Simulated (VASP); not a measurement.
TiCo:

```xyz
4
Lattice="2.9861 0.0000 0.0000 0.0000 2.9861 0.0000 0.0000 0.0000 5.9722" Properties=species:S:1:pos:R:3 pbc="T T T"
Ti    0.0000    0.0000    0.0000
Ti    0.0000    0.0000    2.9861
Co    1.4931    1.4931    1.4931
Co    1.4931    1.4931    4.4792
```

Base run:

| Item | Value |
| --- | --- |
| Program | VASP 6.6.1 |
| Functional | PBE |
| Potentials or basis | VASP PAW PBE potentials, release 64 (Ti_sv, Co) |
| Cutoff | 600 eV |
| k mesh | 10 × 10 × 5 |
| Occupations | fermi-dirac, width 0.05 eV |
| Spin | no spin polarisation |

Its results: band gap on the k mesh zero (bands 21 and 22 overlap by 1.22 eV); pressure -3.0 GPa.

Q: The run is repeated on the same cell with these changes: spin from no spin polarisation to collinear spin, antiferromagnetic start; further incar settings from ALGO = Normal; EDIFF = 1e-06; NBANDS = 29 to ALGO = Normal; EDIFF = 1e-06; NBANDS = 33. What comes out?

A: Band gap on the k mesh zero (filled and empty bands overlap); pressure -1.5 GPa; net moment 0.00 μB per cell; site moments Ti +0.00; Co +0.77, -0.77 μB.

Caveats: the antiferromagnetic order is the one typed at the start, and another may lie lower (at least some runs).

Of two timed runs behind this (PBE single point; inputs of 4 atoms), the shorter took 2.8 min of wall time and the longer 6.3 min, on one MPI rank of virtual AMD Turin. Launch command: `mpirun -np 1 vasp_std > vasp.out`. The hosts were shared with other jobs.
